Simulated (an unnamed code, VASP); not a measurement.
**Tl2I in VASP and in the unnamed code**

INCAR

```
SYSTEM = Tl2I
ALGO = Normal ; EDIFF = 1E-7
EDIFFG = -0.04 ; ENCUT = 600
GGA = PE ; IBRION = 2
ISIF = 3 ; ISMEAR = 0
LASPH = .True. ; LCHARG = .False.
LREAL = .False. ; LWAVE = .False.
NELM = 100 ; NSW = 90
PREC = Accurate ; SIGMA = 0.1
```

The input KPOINTS:

```
k-points
0
Gamma
  4 4 4
  0 0 0
```

The input POSCAR:

```
Tl2I
1.0
    6.9265997133      0.0000000000      0.0000000000
    0.0000000000      6.9265997133      0.0000000000
    0.0000000000      0.0000000000      4.4614298110
Tl I
4 2
Direct
    0.3060000000      0.3060000000      0.0000000000
    0.1940000000      0.8060000000      0.5000000000
    0.6940000000      0.6940000000      0.0000000000
    0.8060000000      0.1940000000      0.5000000000
    0.0000000000      0.0000000000      0.0000000000
    0.5000000000      0.5000000000      0.5000000000
```

Input for the unnamed code:

```yaml
crystal:
  lattice:
    - [6.9265997133, 0.0, 0.0]
    - [0.0, 6.9265997133, 0.0]
    - [0.0, 0.0, 4.461429811]
  atoms:
    - { symbol: Tl, position: [0.306, 0.306, 0.0] }
    - { symbol: Tl, position: [0.194, 0.806, 0.5] }
    - { symbol: Tl, position: [0.694, 0.694, 0.0] }
    - { symbol: Tl, position: [0.806, 0.194, 0.5] }
    - { symbol: I, position: [0.0, 0.0, 0.0] }
    - { symbol: I, position: [0.5, 0.5, 0.5] }
basis:
  ecutwfc: 420
kpoints:
  mp_grid: { grid: [4, 4, 4] }
hamiltonian:
  xc: pbe
scf:
  occupations: { method: gaussian, width: 0.1 }
  lower_state_search: "off"
output:
  forces: true
  stress: true
  eigenvalues: true
relax:
  adjacent_minimum: "off"
  f_tol: 0.04
  max_steps: 70
  cell: { stress_tol: 0.4 }
```

Alike in both runs: task relaxation of cell and atoms; functional PBE; k mesh 4 × 4 × 4; occupations gaussian, width 0.1 eV; no spin polarisation.

|  | VASP | unnamed code |
| --- | --- | --- |
| version | VASP 6.6.1 | unnamed code |
| potentials or method | VASP PAW PBE potentials, release 64 (Tl_d, I) | scalar-relativistic, plane waves, PAW |
| plane-wave cutoff (eV) | 600 | 420 |
| valence electrons in the cell | 66 | 86 |

```csv
,VASP,unnamed code,unnamed code less VASP
"gap on the k mesh at the Fermi level, each at its own relaxed structure (eV)",none,none,-
relaxed volume (Å³/atom),50.78,50.17,-0.608
relaxed length of the cell vector where the two differ most in proportion (Å),3.907,3.871,-0.0359
```

A gap of «none» marks a metal or a gap that the smearing closes. VASP's potentials hold 66 valence electrons a cell and the unnamed code's 86, so a difference there can come from the potentials and not from the codes.

Neither program's run includes spin-orbit coupling. Noted on VASP's run: the volume moved by over 15 %.

Time and hardware:

|  | VASP | unnamed code |
| --- | --- | --- |
| wall time | not given | 105 s |
| run on | 1 core | 1 thread |
| processor | AMD EPYC 7R13 (Zen 3) | Intel Xeon 6975P-C (Granite Rapids) |
| launch command | `mpirun -np 1 vasp_std > vasp.out` | `dft run input.yaml --threads 1 --pin off --max-ram 2560MiB --backend cpu --events-out ev --progress --plain --runs-dir out` |

Each run was timed once on a host shared with other jobs, which can slow it. The unnamed code's time covers its whole relaxation, of 13 steps. The unnamed code was a development build. These times show the scale of the cost.
